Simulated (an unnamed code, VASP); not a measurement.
## Lu3AlAs4 in VASP and in the unnamed code

```
Al As Lu
1.0
     5.50610    0.00000    0.00000
     0.00000    5.50610    0.00000
     0.00000    0.00000    5.50610
Al As Lu
1 4 3
Cartesian
  0.0000 0.0000 0.0000
  2.7530 2.7530 2.7530
  0.0000 0.0000 2.7530
  0.0000 2.7530 0.0000
  2.7530 0.0000 0.0000
  2.7530 2.7530 0.0000
  2.7530 0.0000 2.7530
  0.0000 2.7530 2.7530
```

Alike in both runs: task single point; functional r2SCAN; k mesh 4 × 4 × 4; occupations fermi-dirac, width 0.02 eV; no spin polarisation.

|  | VASP | unnamed code |
| --- | --- | --- |
| version | VASP 6.6.1 | unnamed code |
| potentials or method | VASP PAW PBE potentials, release 64 (Al, As, Lu) | plane waves, PAW |
| plane-wave cutoff (eV) | 520 | 500 |
| valence electrons in the cell | 98 | 138 |

The unnamed code gave:

| Item | Value |
| --- | --- |
| pressure (GPa) | 5.5 |

Estimate VASP's values.

pressure (GPa): 5.9.

VASP's potentials were made for PBE, not for r2SCAN. VASP's potentials hold 98 valence electrons a cell and the unnamed code's 138, so a difference there can come from the potentials and not from the codes.

Neither program's run includes spin-orbit coupling.

Time and hardware:

- unnamed code: 15 s of wall time on 2 threads of an Arm Neoverse V1, started by `dft run input.yaml --threads 2 --pin off --max-ram 3686MiB --backend cpu --events-out ev --progress --plain --runs-dir out`.

Each run was timed once on a shared host, so it is rough. A run may also have computed things that aren't shown. The unnamed code was a development build. These times show the scale of the cost.
